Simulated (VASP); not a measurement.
# Ti12H (a cell with a defect) in VASP: single point with PBE

Aim: the single point of Ti12H (a cell with a defect) with PBE.

All numbers are computed with VASP 6.6.1; they aren't measurements. Logs are shortened: lines on timing, memory, paths and dates and some standing lists are left out, and cuts for length are marked.

## Step 1: The cell of the first run

The cell holds a defect, 13 atoms: a = 5.900 Å, b = 8.850 Å, c = 4.685 Å, α = 90.00°, β = 90.00°, γ = 120.00°.

## Step 2: Single point, PBE

Input file INCAR:

```
ALGO = All
EDIFF = 1E-6
ENCUT = 450
GGA = PE
GGA_COMPAT = F
ISEARCH = 1
ISIF = 2
ISMEAR = -1
KPAR = 4
LASPH = T
LCHARG = T
LREAL = F
LVHAR = T
LWAVE = F
NBANDS = 84
NELM = 300
PREC = Accurate
SIGMA = 0.15
```

Input file KPOINTS:

```
k-points
0
Gamma
  4 3 5
```

Input file POSCAR:

```
Ti12H
1.0
    5.9000000000      0.0000000000      0.0000000000
   -4.4250000000      7.6643250000      0.0000000000
    0.0000000000      0.0000000000      4.6846000000
Ti H
12 1
Direct
    0.0011897616      0.0016026199     -0.0017899074
    0.1658701880      0.2216486122      0.4961804636
   -0.0018075997      0.3317851213      0.0001334159
    0.1640794467      0.5518134996      0.4998992443
   -0.0075891360      0.6639240899      0.0013320241
    0.1636951125      0.8912217319      0.4978495496
    0.5029540755      0.0041841910     -0.0009074414
    0.6682748487      0.2236803632      0.4983765957
    0.5007807289      0.3337774690      0.0023009435
    0.6652145181      0.5537160807      0.5001509200
    0.5034367876      0.6640142478      0.0010555864
    0.6732370809      0.8912446954      0.4975590232
    0.3331177885      0.7775595372      0.7483198139
```

Potentials or basis: VASP PAW PBE potentials, release 64 (Ti_sv, H).

Command:

```
$ cat potpaw_PBE.64/Ti_sv/POTCAR potpaw_PBE.64/H/POTCAR > POTCAR
$ mpirun -np 4 vasp_std > vasp.out
```

OUTCAR:

```text
EDIFF = 1E-6
   ENCUT = 450
   GGA = PE
   ISIF = 2
   ISMEAR = -1
   LASPH = T
   LREAL = F
   NELM = 300
   PREC = Accurate

 ion  position               nearest neighbor table
   1  0.001  0.002  0.998-  12 2.88   2 2.88   6 2.88   6 2.88  12 2.88   2 2.89
   2  0.166  0.222  0.496-   9 2.88   1 2.88   3 2.88   1 2.89   3 2.91  12 2.92   6 2.92
   3  0.998  0.332  0.000-   8 2.88   2 2.88   4 2.89   4 2.89   8 2.89   2 2.91   7 2.91
   4  0.164  0.552  0.500-   3 2.89   3 2.89  11 2.91   5 2.91   8 2.91  11 2.92
   5  0.992  0.664  0.001-  10 2.87  10 2.88  11 2.89   6 2.91   4 2.91   9 2.91
   6  0.164  0.891  0.498-   1 2.88   1 2.88  12 2.89   5 2.91   7 2.91   2 2.92   7 2.92
   7  0.503  0.004  0.999-   8 2.88   8 2.89   6 2.91  12 2.91   3 2.91   6 2.92
   8  0.668  0.224  0.498-   9 2.88   3 2.88   7 2.88   7 2.89   3 2.89   9 2.91   4 2.91
   9  0.501  0.334  0.002-  10 2.88   2 2.88   8 2.88  10 2.89   8 2.91   5 2.91  11 2.91
  10  0.665  0.554  0.500-   5 2.87  11 2.87   9 2.88  11 2.88   5 2.88   9 2.89
  11  0.503  0.664  0.001-  10 2.87  10 2.88   5 2.89  12 2.91   4 2.91   9 2.91   4 2.92
  12  0.673  0.891  0.498-   1 2.88   1 2.88   6 2.89  11 2.91   7 2.91   2 2.92
  13  0.333  0.778  0.748-

  LATTYP: Found a simple monoclinic cell.
 ALAT       =     5.9000000000
 B/A-ratio  =     0.7940000000
 C/A-ratio  =     1.3228756849
 COS(beta)  =    -0.1889822323

  Lattice vectors:

 A1 = (   5.9000000000,   0.0000000000,   0.0000000000)
 A2 = (   0.0000000000,   0.0000000000,   4.6846000000)
 A3 = (  -1.4750000000,  -7.6643250000,   0.0000000000)

Analysis of symmetry for initial positions (statically):
=====================================================================
 Subroutine PRICEL returns:
 Original cell was already a primitive cell.

 Routine SETGRP: Setting up the symmetry group for a
 simple monoclinic supercell.

 Subroutine GETGRP returns: Found  1 space group operations
 (whereof  1 operations were pure point group operations)
 out of a pool of  4 trial point group operations.

The static configuration has the point symmetry C_1 .

Analysis of symmetry for dynamics (positions and initial velocities):
=====================================================================
 Subroutine PRICEL returns:
 Original cell was already a primitive cell.

 Routine SETGRP: Setting up the symmetry group for a
 simple monoclinic supercell.

 Subroutine GETGRP returns: Found  1 space group operations
 (whereof  1 operations were pure point group operations)
 out of a pool of  4 trial point group operations.

The dynamic configuration has the point symmetry C_1 .

 Subroutine INISYM returns: Found  1 space group operations
 (whereof  1 operations are pure point group operations),
 and found     1 'primitive' translations

----------------------------------------------------------------------------------------

                                     Primitive cell

  volume of cell :     211.8354

  direct lattice vectors                    reciprocal lattice vectors
     5.900000000  0.000000000  0.000000000     0.169491525  0.097855976  0.000000000
    -4.425000000  7.664325000  0.000000000     0.000000000  0.130474634  0.000000000
     0.000000000  0.000000000  4.684600000     0.000000000  0.000000000  0.213465397

  length of vectors
     5.900000000  8.850000153  4.684600000     0.195711955  0.130474634  0.213465397

  position of ions in fractional coordinates (direct lattice)
     0.001189762  0.001602620  0.998210093
     0.165870188  0.221648612  0.496180464
     0.998192400  0.331785121  0.000133416
     0.164079447  0.551813500  0.499899244
     0.992410864  0.663924090  0.001332024
     0.163695113  0.891221732  0.497849550
     0.502954075  0.004184191  0.999092559
     0.668274849  0.223680363  0.498376596
     0.500780729  0.333777469  0.002300944
     0.665214518  0.553716081  0.500150920
     0.503436788  0.664014248  0.001055586
     0.673237081  0.891244695  0.497559023
     0.333117788  0.777559537  0.748319814

  ion indices of the primitive-cell ions
   primitive index   ion index
                 1           1
                 2           2
                 3           3
                 4           4
                 5           5
                 6           6
                 7           7
                 8           8
                 9           9
                10          10
                11          11
                12          12
                13          13

----------------------------------------------------------------------------------------

 KPOINTS: k-points

Automatic generation of k-mesh.
 Grid dimensions read from file:
 generate k-points for:    4    3    5

 Generating k-lattice:

  Cartesian coordinates                     Fractional coordinates (reciprocal lattice)
     0.042372881  0.024463994  0.000000000     0.250000000  0.000000000  0.000000000
     0.000000000  0.043491545  0.000000000     0.000000000  0.333333333  0.000000000
     0.000000000  0.000000000  0.042693079     0.000000000  0.000000000  0.200000000

  Length of vectors
     0.048927989  0.043491545  0.042693079

  Shift w.r.t. Gamma in fractional coordinates (k-lattice)
     0.000000000  0.000000000  0.000000000

 Subroutine IBZKPT returns following result:
 ===========================================

 Found     31 irreducible k-points:

 Following reciprocal coordinates:
            Coordinates               Weight
  0.000000  0.000000  0.000000      1.000000
  0.250000  0.000000  0.000000      2.000000
  0.500000  0.000000  0.000000      1.000000
  0.000000  0.333333  0.000000      2.000000
  0.250000  0.333333  0.000000      2.000000
  0.500000  0.333333  0.000000      2.000000
[... 16 lines left out ...]
  0.500000  0.000000  0.400000      2.000000
  0.000000  0.333333  0.400000      2.000000
 [... further k-points ...]
   k-points           NKPTS =     31   k-points in BZ     NKDIM =     31   number of bands    NBANDS=     84
   number of dos      NEDOS =    301   number of ions     NIONS =     13
   total plane-waves  NPLWV =  86016
   dimension x,y,z NGX =    42 NGY =   64 NGZ =   32
   dimension x,y,z NGXF=    84 NGYF=  128 NGZF=   64
   ions per type =              12   1
   NGX,Y,Z   is equivalent  to a cutoff of  11.83, 12.02, 11.36 a.u.
   NGXF,Y,Z  is equivalent  to a cutoff of  23.67, 24.04, 22.71 a.u.
 SYSTEM =  unknown system
   PREC   = accura    normal or accurate (medium, high low for compatibility)
   ISTART =      0    job   : 0-new  1-cont  2-samecut
   ICHARG =      2    charge: 1-file 2-atom 10-const
   ISPIN  =      1    spin polarized calculation?
   LNONCOLLINEAR =      F non collinear calculations
   LSORBIT =      F    spin-orbit coupling
   LASPH  =      T    aspherical Exc in radial PAW
   ENCUT  =  450.0 eV  33.07 Ry    5.75 a.u.  10.21 15.31  8.10*2*pi/ulx,y,z
   NELM   =    300;   NELMIN=  2; NELMDL= -5     # of ELM steps
   EDIFF  = 0.1E-05   stopping-criterion for ELM
   LREAL  =      F    real-space projection
   EDIFFG = 0.1E-04   stopping-criterion for IOM
   NSW    =      0    number of steps for IOM
   IBRION =     -1    ionic relax: 0-MD 1-quasi-New 2-CG
   NFREE  =      0    steps in history (QN), initial steepest desc. (CG)
   ISIF   =      2    stress and relaxation
   ISYM   =      2    0-nonsym 1-usesym 2-fastsym
   POTIM  = 0.5000    time-step for ionic-motion
   TEBEG  =    0.0;   TEEND  =   0.0 temperature during run
   PSTRESS=    0.0 pullay stress
   NELECT =     145.0000    total number of electrons
   NUPDOWN=      -1.0000    fix difference up-down
   EMIN   =  10.00;   EMAX   =-10.00  energy-range for DOS
   EFERMI =   0.00;   METHOD = LEGACY
   ISMEAR =    -1;   SIGMA  =   0.15  broadening in eV -4-tet -1-fermi 0-gaus
   EFERMI_NEDOS =   21; number of points for ismear=-14 and -15
   IALGO  =     58    algorithm
   IMIX   =      4    mixing-type and parameters
     AMIX     =   0.40;   BMIX     =  1.00
     AMIX_MAG =   1.60;   BMIX_MAG =  1.00
  volume/ion in A,a.u.               =      16.30       109.96
  Fermi-wavevector in a.u.,A,eV,Ry     =   1.442773  2.726446 28.321806  2.081594
  Thomas-Fermi vector in A             =   2.561256
   LORBIT       =      0    0 simple, 1 ext, 2 COOP (PROOUT), +10 PAW based schemes
   GGA     = PE    functional components
   LHFCALC =     F    Hartree Fock is set to
   AEXX    =    0.0000 exact exchange contribution
   IVDW    =     0    specifies the selected vdW correction
   LEPSILON=     F    determine dielectric tensor
   LRPA    =     F    only Hartree local field effects (RPA)
 non-spin polarized calculation
  energy-cutoff  :      450.00
  volume of cell :      211.84
 maximum number of plane-waves:      4610
 NGX is ok and might be reduce to    42

 number of electron     145.0000049 magnetization

 Free energy of the ion-electron system (eV)
  ---------------------------------------------------
  ext. energy  EPLUGINS =         0.00000000
  ---------------------------------------------------
  free energy    TOTEN  =       -98.39801777 eV

  energy without entropy =      -97.17500980  energy(sigma->0) =      -97.78651378

 E-fermi :   8.2217     XC(G=0): -11.4748

 val. band max:        8.2184951731   @ k =   0.5000   0.3333   0.4000
 cond. band min:       8.2218827011   @ k =  -0.2500   0.3333   0.0000
 fundamental gap:      0.0033875279
 Fermi energy:         8.2217448739

 k-point     1 :       0.0000    0.0000    0.0000
  band No.  band energies     occupation
      1     -48.6084      2.00000
      2     -48.5423      2.00000
      3     -48.5181      2.00000
      4     -48.5152      2.00000
      5     -48.5009      2.00000
      6     -48.4946      2.00000
[... 76 lines left out ...]
     83       9.0566      0.00760
     84       9.0883      0.00617

 k-point     2 :       0.2500    0.0000    0.0000
  band No.  band energies     occupation
      1     -48.5950      2.00000
      2     -48.5464      2.00000
      3     -48.5327      2.00000
      4     -48.5122      2.00000
      5     -48.5042      2.00000
      6     -48.4856      2.00000
[... 1903 lines left out ...]
     83       8.8114      0.03840
     84       8.8933      0.02245

 k-point    24 :       0.0000    0.3333    0.4000
  band No.  band energies     occupation
      1     -48.5600      2.00000
      2     -48.5352      2.00000
      3     -48.5261      2.00000
      4     -48.5102      2.00000
      5     -48.5021      2.00000
      6     -48.4901      2.00000
[... 76 lines left out ...]
     83       9.1048      0.00553
     84       9.1951      0.00302

 [... further k-points ...]

------------------------ aborting loop because EDIFF is reached ----------------------------------------

  FORCE on cell =-STRESS in cart. coord.  units (eV):
  Direction    XX          YY          ZZ          XY          YZ          ZX
  --------------------------------------------------------------------------------------
  -------------------------------------------------------------------------------------
  Total       -1.2932737     -1.2358942     -1.1526862      0.0272430     -0.0047828      0.0008010
  in kB       -9.7814356     -9.3474562     -8.7181283      0.2060475     -0.0361738      0.0060583
  external PRESSURE =      -9.2823400 kB  Pullay stress =       0.0000000 kB

 VOLUME and BASIS-vectors are now :
 -----------------------------------------------------------------------------
  energy-cutoff  :      450.00
  volume of cell :      211.84
      direct lattice vectors                 reciprocal lattice vectors
     5.900000000  0.000000000  0.000000000     0.169491525  0.097855976  0.000000000
    -4.425000000  7.664325000  0.000000000     0.000000000  0.130474634  0.000000000
     0.000000000  0.000000000  4.684600000     0.000000000  0.000000000  0.213465397

 POSITION                                       TOTAL-FORCE (eV/Angst)
 -----------------------------------------------------------------------------------
     -0.00007      0.01228      4.67621         0.003450      0.000949      0.005624
     -0.00216      1.69879      2.32441         0.006128      0.001822     -0.016077
      4.42119      2.54291      0.00063         0.009603      0.009939      0.009475
     -1.47371      4.22928      2.34183         0.003146     -0.019628     -0.015011
      2.91736      5.08853      0.00624         0.008381     -0.004954      0.012964
     -2.97785      6.83061      2.33223        -0.017633      0.012084     -0.019880
      2.94891      0.03207      4.68035        -0.003842     -0.006553      0.004223
      2.95304      1.71436      2.33470        -0.004600     -0.005914     -0.005549
      1.47764      2.55818      0.01078        -0.011082     -0.002519      0.013390
      1.47457      4.24386      2.34301        -0.002356      0.000131      0.002925
      0.03201      5.08922      0.00495        -0.010141     -0.004779      0.011768
      0.02834      6.83079      2.33087         0.018198      0.014524     -0.020503
     -1.47531      5.95947      3.50558         0.000748      0.004897      0.016653
 -----------------------------------------------------------------------------------
    total drift:                               -0.000409      0.000122      0.000970

  FREE ENERGIE OF THE ION-ELECTRON SYSTEM (eV)
  ---------------------------------------------------
  free  energy   TOTEN  =       -98.3980177696 eV

  energy  without entropy=      -97.1750198714  energy(sigma->0) =      -97.78651882
```

It took 15 min on 4 MPI ranks of Intel Xeon 6975P-C (Granite Rapids), shared host; peak memory 0.83 GiB.

What came out:

```
Free energy            : -98.3980 eV
Pressure               : -0.9 GPa
Largest force          : 0.031 eV/Å
Band gap on the k mesh : zero (an odd number of electrons rules out a gap without spin polarisation)
```

Forces on the atoms (eV/Å):
```
Ti   0.003  0.001  0.006
Ti   0.006  0.002 -0.016
Ti   0.010  0.010  0.009
Ti   0.003 -0.020 -0.015
Ti   0.008 -0.005  0.013
Ti  -0.018  0.012 -0.020
Ti  -0.004 -0.007  0.004
Ti  -0.005 -0.006 -0.006
Ti  -0.011 -0.003  0.013
Ti  -0.002  0.000  0.003
Ti  -0.010 -0.005  0.012
Ti   0.018  0.015 -0.021
H    0.001  0.005  0.017
```

Stress tensor (GPa, compression positive):
```
-0.98  0.02  0.00
 0.02 -0.93  0.00
 0.00  0.00 -0.87
```

Levels at points of the mesh, in eV from the Fermi level:
```tsv
k point	band 69	band 70	band 71	band 72	band 73	band 74	band 75	band 76
(0.00, 0.00, 0.00)	-0.61	-0.56	0.16	0.35	0.46	0.54	0.56	0.61
(0.50, 0.00, 0.00)	-0.66	-0.64	-0.45	-0.40	0.09	0.26	0.36	0.43
```
